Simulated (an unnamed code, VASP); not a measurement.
**One calculation of InSe, two programs**

```
In Se
1.0
     8.75025    0.00000    0.00000
     7.83599    3.89411    0.00000
     7.83599    1.83973    3.43213
In Se
2 2
Direct
  0.00000 0.00000 0.00000
  0.11140 0.11140 0.11140
  0.61650 0.61650 0.61650
  0.82810 0.82810 0.82810
```

Alike in both runs: task relaxation of cell and atoms; functional PBEsol; k mesh 6 × 6 × 6; no spin polarisation.

|  | VASP | unnamed code |
| --- | --- | --- |
| version | VASP 6.6.1 | unnamed code |
| potentials or method | VASP PAW PBE potentials, release 64 (In_d, Se), cutoff 600 eV | plane waves, PAW |
| occupations | gaussian, width 0.01 eV | fixed |
| valence electrons in the cell | 38 | 58 |

|  | VASP | unnamed code | unnamed code less VASP |
| --- | --- | --- | --- |
| relaxed volume (Å³/atom) | 29.25 | 29.32 | +0.066 |
| relaxed length of the cell vector where the two differ most in proportion (Å) | 8.703 | 8.726 | +0.0236 |

VASP's potentials were made for PBE, not for PBEsol. VASP's potentials hold 38 valence electrons a cell and the unnamed code's 58, so a difference there can come from the potentials and not from the codes.
